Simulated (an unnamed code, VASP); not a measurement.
# Mg2O3 in VASP and in the unnamed code

```
Mg O
1.0
     1.50825   -5.25423    0.00000
     1.50825    5.25423    0.00000
     0.00000    0.00000    6.41717
Mg O
4 6
Direct
  0.23303 0.76697 0.75000
  0.76697 0.23303 0.25000
  0.50000 0.50000 0.00000
  0.50000 0.50000 0.50000
  0.61135 0.38865 0.75000
  0.87301 0.12699 0.87020
  0.38865 0.61135 0.25000
  0.12699 0.87301 0.12980
  0.87301 0.12699 0.62980
  0.12699 0.87301 0.37020
```

Change from the starting cell: species swapped into the Cr3C2 type (Cmcm, No. 63).

Alike in both runs: functional PBE; k mesh 6 × 6 × 3; occupations gaussian, width 0.2 eV; no spin polarisation.

The unnamed code relaxed the structure, and its values are those at the end. VASP's run is a single point on that final structure, the one shown.

|  | VASP | unnamed code |
| --- | --- | --- |
| version | VASP 6.6.1 | unnamed code |
| potentials or method | VASP PAW PBE potentials, release 64 (Mg, O) | scalar-relativistic, plane waves, PAW |
| plane-wave cutoff (eV) | 520 | 420 |
| valence electrons in the cell | 44 | 76 |

|  | VASP | unnamed code | unnamed code less VASP |
| --- | --- | --- | --- |
| gap on the k mesh at the Fermi level (eV) | 2.78 | 2.81 | +0.032 |
| least direct gap on the mesh (eV) | 2.81 | 2.84 | +0.031 |
| pressure (GPa) | 0.1 | 0.5 | +0.42 |
| rms of the force components (eV/Å) | 0.055 | 0.013 | -0.0415 |

VASP's potentials hold 44 valence electrons a cell and the unnamed code's 76, so a difference there can come from the potentials and not from the codes.

Cost of the runs:

|  | VASP | unnamed code |
| --- | --- | --- |
| wall time | not given | 36 s |
| run on | 1 core | 1 thread |
| processor | Intel Xeon 6975P-C (Granite Rapids) | Intel Xeon 6975P-C (Granite Rapids) |
| launch command | `mpirun -np 1 vasp_std > vasp.out` | `dft run input.yaml --threads 1 --pin off --max-ram 2560MiB --backend cpu --events-out ev --progress --plain --runs-dir out` |

Each time is that of a single run on a shared host, so it is rough. The unnamed code's time covers its whole relaxation, of 11 steps. The unnamed code was a development build. These times show the scale of the cost.
